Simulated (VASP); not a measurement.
Here is a VASP 6.6.1 calculation.

INCAR

```
SYSTEM = Nd2Y2Cl
  ALGO = Normal
  EDIFF = 1E-6
  ENCUT = 500
  GGA = PE
  GGA_COMPAT = .False.
  ISIF = 2
  ISMEAR = 0
  LASPH = .True.
  LCHARG = .False.
  LMAXMIX = 6
  LREAL = .False.
  LWAVE = .False.
  NBANDS = 34
  NELM = 200
  PREC = Accurate
  SIGMA = 0.2
```

File KPOINTS:

```
k-points
0
Gamma
  4 4 4
  0 0 0
```

POSCAR

```
Nd2Y2Cl
1.0
   -2.6623694848      2.6623694848      6.7523894105
    2.6623694848     -2.6623694848      6.7523894105
    2.6623694848      2.6623694848     -6.7523894105
Nd Y Cl
2 2 1
Direct
    0.5000000000      0.0000000000      0.5000000000
    0.0000000000      0.5000000000      0.5000000000
    0.7500000000      0.2500000000      0.5000000000
    0.2500000000      0.7500000000      0.5000000000
    0.0000000000      0.0000000000      0.0000000000
```

Potentials or basis: VASP PAW PBE potentials, release 64 (Nd_3, Y_sv, Cl), 4f in core.

The run is started by

```sh
$ cat potpaw_PBE.64/Nd_3/POTCAR potpaw_PBE.64/Y_sv/POTCAR potpaw_PBE.64/Cl/POTCAR > POTCAR
$ mpirun -np 1 vasp_std > vasp.out
```

(1) Predict the band gap on the k mesh.

(2) Estimate the pressure.

Results:

(1) zero (an odd number of electrons rules out a gap without spin polarisation).

(2) 0.0 GPa.

Caveat: spin-orbit coupling is left out, which moves the levels of the heavy elements; the 4f electrons are frozen in the core, so they carry no moment and show no levels; the run has no spin polarisation.

The PBE single point behind this (5 atoms in its input) took 3.8 min of wall time on one MPI rank of Intel Xeon 6975P-C (Granite Rapids). The host was shared, so the time is rough.
